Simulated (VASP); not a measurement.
# BaY (Pm-3m) in VASP: notebook

Runs on BaY. Level: PBE. Tasks: single point.

Program: VASP 6.6.1. These are calculated values, not measurements. Logs are shortened: lines on timing, memory, paths and dates and some standing lists are left out, and cuts for length are marked.

**1. The cell of the first run**

Symmetry: Pm-3m, No. 221, cubic system. The conventional cell has a = 4.043 Å, b = 4.043 Å, c = 4.043 Å, α = 90.00°, β = 90.00°, γ = 90.00°. Within 4.6 Å of Ba (site symmetry m-3m) lie 8 Y at 3.50 Å and 6 Ba at 4.04 Å. Y (site symmetry m-3m) has 8 Ba at 3.50 Å and 6 Y at 4.04 Å within 4.6 Å.

**2. Single point, PBE**

INCAR reads:

```
SYSTEM = BaY
ALGO = Normal
EDIFF = 1E-6
ENCUT = 520
GGA = PE
ISIF = 2
ISMEAR = 0
LASPH = .True.
LCHARG = .False.
LREAL = .False.
LWAVE = .False.
NBANDS = 18
NELM = 60
PREC = Accurate
SIGMA = 0.1
```

KPOINTS reads:

```
k-points
0
Gamma
  4 4 4
  0 0 0
```

POSCAR reads:

```
BaY
1.0
    4.0433183503      0.0000000000      0.0000000000
    0.0000000000      4.0433183503      0.0000000000
    0.0000000000      0.0000000000      4.0433183503
Ba Y
1 1
Direct
    0.0000000000      0.0000000000      0.0000000000
    0.5000000000      0.5000000000      0.5000000000
```

Potentials or basis: VASP PAW PBE potentials, release 64 (Ba_sv, Y_sv).

Started as:

```
$ cat potpaw_PBE.64/Ba_sv/POTCAR potpaw_PBE.64/Y_sv/POTCAR > POTCAR
$ mpirun -np 1 vasp_std > vasp.out
```

OUTCAR:

```text
SYSTEM = BaY
   EDIFF = 1E-6
   ENCUT = 520
   GGA = PE
   ISIF = 2
   ISMEAR = 0
   LASPH = .True.
   LREAL = .False.
   NELM = 60
   PREC = Accurate

 ion  position               nearest neighbor table
   1  0.000  0.000  0.000-   2 3.50   2 3.50   2 3.50   2 3.50   2 3.50   2 3.50   2 3.50   2 3.50

   2  0.500  0.500  0.500-   1 3.50   1 3.50   1 3.50   1 3.50   1 3.50   1 3.50   1 3.50   1 3.50

  LATTYP: Found a simple cubic cell.
 ALAT       =     4.0433183503

  Lattice vectors:

 A1 = (   4.0433183503,   0.0000000000,   0.0000000000)
 A2 = (   0.0000000000,   4.0433183503,   0.0000000000)
 A3 = (   0.0000000000,   0.0000000000,   4.0433183503)

Analysis of symmetry for initial positions (statically):
=====================================================================
 Subroutine PRICEL returns:
 Original cell was already a primitive cell.

 Routine SETGRP: Setting up the symmetry group for a
 simple cubic supercell.

 Subroutine GETGRP returns: Found 48 space group operations
 (whereof 48 operations were pure point group operations)
 out of a pool of 48 trial point group operations.

The static configuration has the point symmetry O_h .

Analysis of symmetry for dynamics (positions and initial velocities):
=====================================================================
 Subroutine PRICEL returns:
 Original cell was already a primitive cell.

 Routine SETGRP: Setting up the symmetry group for a
 simple cubic supercell.

 Subroutine GETGRP returns: Found 48 space group operations
 (whereof 48 operations were pure point group operations)
 out of a pool of 48 trial point group operations.

The dynamic configuration has the point symmetry O_h .

 Subroutine INISYM returns: Found 48 space group operations
 (whereof 48 operations are pure point group operations),
 and found     1 'primitive' translations

----------------------------------------------------------------------------------------

                                     Primitive cell

  volume of cell :      66.1019

  direct lattice vectors                    reciprocal lattice vectors
     4.043318350  0.000000000  0.000000000     0.247321609  0.000000000  0.000000000
     0.000000000  4.043318350  0.000000000     0.000000000  0.247321609  0.000000000
     0.000000000  0.000000000  4.043318350     0.000000000  0.000000000  0.247321609

  length of vectors
[... 64 lines left out ...]
   LASPH  =      T    aspherical Exc in radial PAW
   ENCUT  =  520.0 eV  38.22 Ry    6.18 a.u.   7.52  7.52  7.52*2*pi/ulx,y,z
   NELM   =     60;   NELMIN=  2; NELMDL= -5     # of ELM steps
   EDIFF  = 0.1E-05   stopping-criterion for ELM
   LREAL  =      F    real-space projection
   EDIFFG = 0.1E-04   stopping-criterion for IOM
   NSW    =      0    number of steps for IOM
   IBRION =     -1    ionic relax: 0-MD 1-quasi-New 2-CG
   NFREE  =      0    steps in history (QN), initial steepest desc. (CG)
   ISIF   =      2    stress and relaxation
   ISYM   =      2    0-nonsym 1-usesym 2-fastsym
   POTIM  = 0.5000    time-step for ionic-motion
   TEBEG  =    0.0;   TEEND  =   0.0 temperature during run
   PSTRESS=    0.0 pullay stress
   NELECT =      21.0000    total number of electrons
   NUPDOWN=      -1.0000    fix difference up-down
   EMIN   =  10.00;   EMAX   =-10.00  energy-range for DOS
   EFERMI =   0.00;   METHOD = LEGACY
   ISMEAR =     0;   SIGMA  =   0.10  broadening in eV -4-tet -1-fermi 0-gaus
   EFERMI_NEDOS =   21; number of points for ismear=-14 and -15
   IALGO  =     38    algorithm
   IMIX   =      4    mixing-type and parameters
     AMIX     =   0.40;   BMIX     =  1.00
     AMIX_MAG =   1.60;   BMIX_MAG =  1.00
  volume/ion in A,a.u.               =      33.05       223.04
  Fermi-wavevector in a.u.,A,eV,Ry     =   1.117060  2.110938 16.977676  1.247824
  Thomas-Fermi vector in A             =   2.253680
   LORBIT       =      0    0 simple, 1 ext, 2 COOP (PROOUT), +10 PAW based schemes
   GGA     = PE    functional components
   LHFCALC =     F    Hartree Fock is set to
   AEXX    =    0.0000 exact exchange contribution
   IVDW    =     0    specifies the selected vdW correction
   LEPSILON=     F    determine dielectric tensor
   LRPA    =     F    only Hartree local field effects (RPA)
 non-spin polarized calculation
 Gauss-broadening in eV      SIGMA  =   0.10
  energy-cutoff  :      520.00
  volume of cell :       66.10
 maximum number of plane-waves:      1800
   NGX = 15   NGY = 15   NGZ = 15

 number of electron      20.9999998 magnetization

 Free energy of the ion-electron system (eV)
  ---------------------------------------------------
  ext. energy  EPLUGINS =         0.00000000
  ---------------------------------------------------
  free energy    TOTEN  =        -7.12048557 eV

  energy without entropy =       -7.08354763  energy(sigma->0) =       -7.10201660

 E-fermi :   3.6935     XC(G=0):  -9.6007

 val. band max:        3.6727548788   @ k =   0.2500   0.2500   0.0000
 cond. band min:       3.7241357701   @ k =   0.5000   0.0000   0.0000
 fundamental gap:      0.0513808913
 Fermi energy:         3.6935172338

 k-point     1 :       0.0000    0.0000    0.0000
  band No.  band energies     occupation
      1     -39.1800      2.00000
      2     -23.9662      2.00000
      3     -19.1625      2.00000
      4     -19.1625      2.00000
      5     -19.1625      2.00000
      6      -9.0093      2.00000
[... 187 lines left out ...]
      5     -19.2372      2.00000
      6      -9.5967      2.00000
[... 10 lines left out ...]
     17       8.2918      0.00000
     18      10.9049      0.00000

------------------------ aborting loop because EDIFF is reached ----------------------------------------

  FORCE on cell =-STRESS in cart. coord.  units (eV):
  Direction    XX          YY          ZZ          XY          YZ          ZX
  --------------------------------------------------------------------------------------
  -------------------------------------------------------------------------------------
  Total        3.4267587      3.4267587      3.4267587      0.0000000      0.0000000      0.0000000
  in kB       83.0577752     83.0577752     83.0577752      0.0000000      0.0000000      0.0000000
  external PRESSURE =      83.0577752 kB  Pullay stress =       0.0000000 kB

 VOLUME and BASIS-vectors are now :
 -----------------------------------------------------------------------------
  energy-cutoff  :      520.00
  volume of cell :       66.10
      direct lattice vectors                 reciprocal lattice vectors
     4.043318350  0.000000000  0.000000000     0.247321609  0.000000000  0.000000000
     0.000000000  4.043318350  0.000000000     0.000000000  0.247321609  0.000000000
     0.000000000  0.000000000  4.043318350     0.000000000  0.000000000  0.247321609

 POSITION                                       TOTAL-FORCE (eV/Angst)
 -----------------------------------------------------------------------------------
      0.00000      0.00000      0.00000         0.000000      0.000000      0.000000
      2.02166      2.02166      2.02166         0.000000      0.000000      0.000000
 -----------------------------------------------------------------------------------
    total drift:                                0.000000      0.000000      0.000000

  FREE ENERGIE OF THE ION-ELECTRON SYSTEM (eV)
  ---------------------------------------------------
  free  energy   TOTEN  =        -7.1204855710 eV

  energy  without entropy=       -7.0835476250  energy(sigma->0) =       -7.10201660
```

Wall time 8 s (1 thread of Intel Xeon 6975P-C (Granite Rapids), shared host); peak memory 0.18 GiB.

Results:

| Item | Value |
| --- | --- |
| Free energy | -7.1205 eV |
| Pressure | 8.3 GPa |
| Band gap on the k mesh | zero (an odd number of electrons rules out a gap without spin polarisation) |

Caveat: the k points lie up to 0.39 Å⁻¹ apart, too coarse for converged energies and pressures of a metal; spin-orbit coupling is left out, which moves the levels of the heavy elements.

**3. Single point, PBE**

This run uses another cell than the first one, of 43.22 Å³/atom.

INCAR reads:

```
SYSTEM = BaY
  PREC = Accurate
  ENCUT = 520
  EDIFF = 1E-6
  ISMEAR = 0
  SIGMA = 0.1
  LREAL = .FALSE.
  LASPH = .TRUE.
  NELM = 100
  ALGO = Normal
  ISIF = 2
  LWAVE = .FALSE.
  LCHARG = .FALSE.
  GGA = PE
  NBANDS = 18
```

KPOINTS reads:

```
Automatic mesh
0
G
  4 4 4
  0 0 0
```

POSCAR reads:

```
BaY
1.0
    4.4214198774      0.0000000000      0.0000000000
    0.0000000000      4.4214198774      0.0000000000
    0.0000000000      0.0000000000      4.4214198774
Ba Y
1 1
Direct
    0.0000000000      0.0000000000      0.0000000000
    0.5000000000      0.5000000000      0.5000000000
```

Potentials or basis: VASP PAW PBE potentials, release 64 (Ba_sv, Y_sv).

Started as:

```
$ cat potpaw_PBE.64/Ba_sv/POTCAR potpaw_PBE.64/Y_sv/POTCAR > POTCAR
$ mpirun -np 1 vasp_std > vasp.out
```

OUTCAR:

```text
SYSTEM = BaY
   PREC = Accurate
   ENCUT = 520
   EDIFF = 1E-6
   ISMEAR = 0
   LREAL = .FALSE.
   LASPH = .TRUE.
   NELM = 100
   ISIF = 2
   GGA = PE

 ion  position               nearest neighbor table
   1  0.000  0.000  0.000-   2 3.83   2 3.83   2 3.83   2 3.83   2 3.83   2 3.83   2 3.83   2 3.83

   2  0.500  0.500  0.500-   1 3.83   1 3.83   1 3.83   1 3.83   1 3.83   1 3.83   1 3.83   1 3.83

  LATTYP: Found a simple cubic cell.
 ALAT       =     4.4214198774

  Lattice vectors:

 A1 = (   4.4214198774,   0.0000000000,   0.0000000000)
 A2 = (   0.0000000000,   4.4214198774,   0.0000000000)
 A3 = (   0.0000000000,   0.0000000000,   4.4214198774)

Analysis of symmetry for initial positions (statically):
=====================================================================
 Subroutine PRICEL returns:
 Original cell was already a primitive cell.

 Routine SETGRP: Setting up the symmetry group for a
 simple cubic supercell.

 Subroutine GETGRP returns: Found 48 space group operations
 (whereof 48 operations were pure point group operations)
 out of a pool of 48 trial point group operations.

The static configuration has the point symmetry O_h .
[... 144 lines left out ...]

  energy without entropy =       -7.58471840  energy(sigma->0) =       -7.59807652

 E-fermi :   2.4331     XC(G=0):  -8.5681

 val. band max:        2.3915902121   @ k =   0.2500   0.2500   0.2500
 cond. band min:       2.5742537047   @ k =   0.5000   0.5000   0.2500
 fundamental gap:      0.1826634926
 Fermi energy:         2.4330909148

 k-point     1 :       0.0000    0.0000    0.0000
  band No.  band energies     occupation
      1     -41.1748      2.00000
      2     -25.4682      2.00000
      3     -21.1024      2.00000
      4     -21.1024      2.00000
      5     -21.1024      2.00000
      6     -10.6046      2.00000
[... 187 lines left out ...]
      5     -21.1283      2.00000
      6     -10.8570      2.00000
[... 10 lines left out ...]
     17       5.3859      0.00000
     18       8.2662      0.00000

------------------------ aborting loop because EDIFF is reached ----------------------------------------

  FORCE on cell =-STRESS in cart. coord.  units (eV):
  Direction    XX          YY          ZZ          XY          YZ          ZX
  --------------------------------------------------------------------------------------
  -------------------------------------------------------------------------------------
  Total        0.2732383      0.2732383      0.2732383      0.0000000      0.0000000     -0.0000000
  in kB        5.0648536      5.0648536      5.0648536      0.0000000      0.0000000     -0.0000000
  external PRESSURE =       5.0648536 kB  Pullay stress =       0.0000000 kB

 VOLUME and BASIS-vectors are now :
 -----------------------------------------------------------------------------
  energy-cutoff  :      520.00
  volume of cell :       86.43
      direct lattice vectors                 reciprocal lattice vectors
     4.421419877  0.000000000  0.000000000     0.226171689  0.000000000  0.000000000
     0.000000000  4.421419877  0.000000000     0.000000000  0.226171689  0.000000000
     0.000000000  0.000000000  4.421419877     0.000000000  0.000000000  0.226171689

 POSITION                                       TOTAL-FORCE (eV/Angst)
 -----------------------------------------------------------------------------------
      0.00000      0.00000      0.00000         0.000000      0.000000      0.000000
      2.21071      2.21071      2.21071         0.000000      0.000000      0.000000
 -----------------------------------------------------------------------------------
    total drift:                                0.000000      0.000000      0.000000

  FREE ENERGIE OF THE ION-ELECTRON SYSTEM (eV)
  ---------------------------------------------------
  free  energy   TOTEN  =        -7.6114346416 eV

  energy  without entropy=       -7.5847183950  energy(sigma->0) =       -7.59807652
```

OSZICAR:

```text
N       E                     dE             d eps       ncg     rms          rms(c)
DAV:   1     0.109431837836E+03    0.10943E+03   -0.94058E+03   360   0.101E+03
DAV:   2    -0.278239314986E+00   -0.10971E+03   -0.10737E+03   482   0.221E+02
DAV:   3    -0.808904302491E+01   -0.78108E+01   -0.77498E+01   566   0.451E+01
DAV:   4    -0.844212209008E+01   -0.35308E+00   -0.35265E+00   504   0.785E+00
DAV:   5    -0.844683865762E+01   -0.47166E-02   -0.47161E-02   538   0.905E-01    0.166E+01
DAV:   6    -0.765691088343E+01    0.78993E+00   -0.14866E+00   418   0.433E+00    0.112E+01
DAV:   7    -0.763775986031E+01    0.19151E-01   -0.13143E+00   480   0.357E+00    0.311E+00
DAV:   8    -0.762998895938E+01    0.77709E-02   -0.57117E-01   408   0.278E+00    0.100E+00
DAV:   9    -0.761251193095E+01    0.17477E-01   -0.13570E-01   426   0.129E+00    0.636E-01
DAV:  10    -0.761136704155E+01    0.11449E-02   -0.74415E-03   430   0.338E-01    0.431E-01
DAV:  11    -0.761143993284E+01   -0.72891E-04   -0.66864E-04   464   0.154E-01    0.474E-02
DAV:  12    -0.761143960483E+01    0.32802E-06   -0.14445E-05   494   0.187E-02    0.233E-02
DAV:  13    -0.761143406431E+01    0.55405E-05   -0.41546E-05   424   0.310E-02    0.772E-03
DAV:  14    -0.761143464163E+01   -0.57732E-06   -0.26675E-06   360   0.900E-03
   1 F= -.76114346E+01 E0= -.75980765E+01  d E =-.267162E-01
```

It took 9 s on 1 thread of Intel Xeon 6975P-C (Granite Rapids), shared host; peak memory 0.21 GiB.

Results:

- Free energy: -7.6114 eV
- Pressure: 0.5 GPa
- Band gap on the k mesh: zero (an odd number of electrons rules out a gap without spin polarisation)

Levels at points of the mesh, in eV from the Fermi level:
```tsv
k point	band 9	band 10	band 11	band 12	band 13	band 14
(0.00, 0.00, 0.00)	-3.60	-1.01	-1.01	1.60	1.60	1.60
(0.50, 0.00, 0.00)	-1.30	-1.21	0.20	1.08	1.53	1.53
(0.50, 0.50, 0.00)	-1.82	-0.96	0.41	0.41	1.43	1.43
(0.50, 0.50, 0.50)	-0.10	-0.10	-0.10	0.70	0.70	0.70
```

Caveat: spin-orbit coupling is left out, which moves the levels of the heavy elements.

The gap in the log of VASP goes by the Fermi energy; the results here count the filled bands.